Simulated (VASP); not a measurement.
ScAl3N4:

```
CELL_PARAMETERS angstrom
-3.22150 0.00000 0.00000
0.00000 5.57980 0.00000
1.61075 -2.78990 -5.06150
ATOMIC_POSITIONS crystal
Sc 0.00000 0.33333 0.00000
Al 0.50000 0.83333 0.00000
Al 0.75000 0.41667 0.50000
Al 0.25000 0.91667 0.50000
N 0.80900 0.14233 0.61800
N 0.30900 0.64233 0.61800
N 0.55900 0.22567 0.11800
N 0.05900 0.72567 0.11800
```

```yaml
Program: VASP 6.6.1
Task: relaxation of cell and atoms
Functional: PBE
Potentials_or_basis: VASP PAW PBE potentials, release 64 (Sc_sv, Al, N)
Cutoff: 600 eV
k_mesh: 6 × 6 × 6
Occupations: gaussian, width 0.1 eV
Spin: no spin polarisation
```

At the start: pressure 5.8 GPa; volume 11.37 Å³/atom.

Problem. How do energy, volume and symmetry change on relaxing?

Solution. Over 10 steps the energy falls by 74.4 meV/atom and the volume is 11.57 Å³/atom (+1.7 %); space group Cm (No. 8, to 0.1 Å) before and after.

The path:
```csv
step,energy change (eV),largest force (eV/Å),pressure (GPa),volume (Å³)
1,0.0000,3.3306,5.76,90.98
2,-0.4014,1.3084,-6.51,96.47
3,-0.5447,0.5580,-3.14,94.46
4,-0.5763,0.2731,1.47,91.89
5,-0.5810,0.2302,0.19,92.56
6,-0.5874,0.1520,0.19,92.55
7,-0.5894,0.2435,0.20,92.54
8,-0.5936,0.1150,-0.08,92.67
9,-0.5947,0.0780,-0.31,92.78
10,-0.5954,0.0482,0.09,92.56
```

Final structure:
```
CELL_PARAMETERS angstrom
-3.22165 0.00000 0.00000
0.00000 5.62780 -0.00201
1.61083 -2.81207 -5.10400
ATOMIC_POSITIONS crystal
Sc 0.00406 0.33478 0.00813
Al 0.50060 0.83777 0.00120
Al 0.75315 0.41640 0.50630
Al 0.24544 0.91529 0.49089
N 0.79958 0.12982 0.59916
N 0.30715 0.64361 0.61429
N 0.56825 0.21470 0.13651
N 0.05776 0.74363 0.11552
```

Caveat: the relaxation stopped at a loose force limit of 0.05 eV/Å, so its end isn't a converged minimum.

The PBE cell relaxation behind this (8 atoms in its input) needed 18 min of wall time on one MPI rank of Intel Xeon Platinum 8488C (Sapphire Rapids). Command: `mpirun -np 1 vasp_std > vasp.out`. The host was shared with other jobs.
